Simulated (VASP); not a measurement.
Wanted: the native input for a VASP 6.6.1 run.

```
Task                   : single point
Functional             : PBEsol
Potentials or basis    : VASP PAW PBE potentials, release 64 (Zn)
Cutoff                 : 500 eV
k mesh                 : 20 × 20 × 20
Occupations            : gaussian, width 0.15 eV
Spin                   : no spin polarisation
Dipole correction      : no
Further INCAR settings : ALGO = Normal; EDIFF = 1e-06; NBANDS = 12
```

The structure of Zn lies in POSCAR:

```
Zn
1.0
    0.0000000000      1.9058327200      1.9058327200
    1.9058327200      0.0000000000      1.9058327200
    1.9058327200      1.9058327200      0.0000000000
Zn
1
Direct
    0.0000000000      0.0000000000      0.0000000000
```

This isn't the form of Zn at room conditions, which is hcp.

This cell differs from its parent crystal: strain -0.030 along x and y, -0.030 along z.

One way to write it, as run:

INCAR

```
  PREC = Accurate
  ENCUT = 500
  EDIFF = 1E-6
  ISMEAR = 0
  SIGMA = 0.15
  LREAL = False
  LASPH = True
  NELM = 120
  ALGO = Normal
  ISIF = 2
  LWAVE = False
  LCHARG = False
  GGA = PS
  NBANDS = 12
  GGA_COMPAT = False
```

KPOINTS

```
Automatic mesh
0
Gamma
  20 20 20
```

Potentials or basis: VASP PAW PBE potentials, release 64 (Zn).

Command:

```sh
$ cat potpaw_PBE.64/Zn/POTCAR > POTCAR
$ mpirun -np 1 vasp_std > vasp.out
```

It gave:

```
Pressure               : 2.6 GPa
Band gap on the k mesh : zero (bands 6 and 7 overlap by 3.52 eV)
```

Caveat: the cell differs from its parent crystal (strain -0.030 along x and y, -0.030 along z); the PAW data sets were made with another functional, which shifts forces and pressure a little.

It took 28 s on 1 thread of Intel Xeon 8481C, on a shared host, peak memory 0.15 GiB.
